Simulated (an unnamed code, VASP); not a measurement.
This is a calculation of CsLiCr2Te2S3 for the unnamed code.

File input.yaml:

```yaml
crystal:
  lattice:
    - [3.42162, -5.18069, 0.00784]
    - [3.42162, 5.18069, 0.00784]
    - [-2.90411, 0.0, 7.43093]
  atoms:
    - { symbol: Cs, position: [0.09374, 0.09374, 0.00853] }
    - { symbol: Li, position: [0.58875, 0.58875, 0.55336] }
    - { symbol: Cr, position: [0.05646, 0.46755, 0.5579], spin: 3.0 }
    - { symbol: Cr, position: [0.46755, 0.05646, 0.5579], spin: 3.0 }
    - { symbol: Te, position: [0.56486, 0.87357, 0.29035] }
    - { symbol: Te, position: [0.87357, 0.56486, 0.29035] }
    - { symbol: S, position: [0.81151, 0.39697, 0.73347] }
    - { symbol: S, position: [0.39697, 0.81151, 0.73347] }
    - { symbol: S, position: [0.21404, 0.21404, 0.48371] }
kpoints:
  mp_grid: { grid: [5, 5, 4] }
scf:
  occupations: { method: fermi_dirac, width: 0.05 }
hamiltonian:
  xc: pbe
  pseudopotentials: { kind: all_electron, lapw: { basis_error: 0.001 } }
magnetization:
  spin_polarized: true
output:
  forces: true
  stress: true
  eigenvalues: true
  populations: true
```

Potentials or basis: all-electron LAPW, scalar-relativistic.

Run with:

```sh
$ dft run input.yaml --threads 8 --pin off --max-ram 24576MiB --backend cpu --events-out ev --progress --plain --runs-dir out
```

Set up the same calculation for VASP 6.6.1. Potentials there: VASP PAW PBE potentials, release 64 (Cs_sv, Li_sv, Cr_pv, Te, S).

As run (the cutoff follows the program's own potentials):

The input INCAR:

```
SYSTEM = CsLiCr2Te2S3
  PREC = Accurate
  ENCUT = 520
  EDIFF = 1E-7
  ISMEAR = -1
  SIGMA = 0.05
  LREAL = .False.
  LASPH = .True.
  NELM = 150
  ALGO = Normal
  ISIF = 2
  LWAVE = .False.
  LCHARG = .True.
  ISPIN = 2
  MAGMOM = 0 0 3 3 0 0 0 0 0
  LORBIT = 11
  LMAXMIX = 4
  GGA = PE
  LVHAR = .True.
  NBANDS = 47
  KPAR = 2
```

KPOINTS

```
Automatic mesh
0
Gamma
  5 5 4
  0 0 0
```

Contents of POSCAR:

```
CsLiCr2Te2S3
1.0
    3.4216200000     -5.1806900000      0.0078400000
    3.4216200000      5.1806900000      0.0078400000
   -2.9041100000      0.0000000000      7.4309300000
Cs Li Cr Te S
1 1 2 2 3
Direct
    0.0937400000      0.0937400000      0.0085300000
    0.5887500000      0.5887500000      0.5533600000
    0.0564600000      0.4675500000      0.5579000000
    0.4675500000      0.0564600000      0.5579000000
    0.5648600000      0.8735700000      0.2903500000
    0.8735700000      0.5648600000      0.2903500000
    0.8115100000      0.3969700000      0.7334700000
    0.3969700000      0.8115100000      0.7334700000
    0.2140400000      0.2140400000      0.4837100000
```

Potentials or basis: VASP PAW PBE potentials, release 64 (Cs_sv, Li_sv, Cr_pv, Te, S).

Launch:

```console
$ cat potpaw_PBE.64/Cs_sv/POTCAR potpaw_PBE.64/Li_sv/POTCAR potpaw_PBE.64/Cr_pv/POTCAR potpaw_PBE.64/Te/POTCAR potpaw_PBE.64/S/POTCAR > POTCAR
$ mpirun -np 2 vasp_std > vasp.out
```

Both were run:

|  | VASP | unnamed code | unnamed code less VASP |
| --- | --- | --- | --- |
| gap on the k mesh at the Fermi level (eV) | none | none | - |
| rms of the force components (eV/Å) | 0.005 | 0.005 | +0.0007 |
| net moment per atom (μB) | 0.45 | 0.45 | 0.000 |
| size of the moment on the site where the two differ most (μB) | 2.27 | 2.22 | -0.055 |

Site moments also hang on the region over which each program counts them. Atom by atom the forces differ by 0.003 eV/Å (rms over components). A gap of «none» marks a metal or a gap that the smearing closes. The unnamed code ran all-electron here, and VASP with PAW potentials.

Neither program's run includes spin-orbit coupling. Noted on VASP's run: the cutoff is under 1.25 times that of the potentials, so the pressure is a little rough.

Time and hardware:

|  | unnamed code | VASP |
| --- | --- | --- |
| wall time | 9.5 min | not given |
| run on | 8 threads | 2 cores (one MPI rank each) |
| processor | AMD EPYC 7571 | Intel Xeon Platinum 8488C (Sapphire Rapids) |
| launch command | `dft run input.yaml --threads 8 --pin off --max-ram 24576MiB --backend cpu --events-out ev --progress --plain --runs-dir out` | `mpirun -np 2 vasp_std > vasp.out` |

Each run was timed once on a shared host, so it is rough. A time includes anything else that the run computed. The unnamed code was a development build. These times show the scale of the cost.
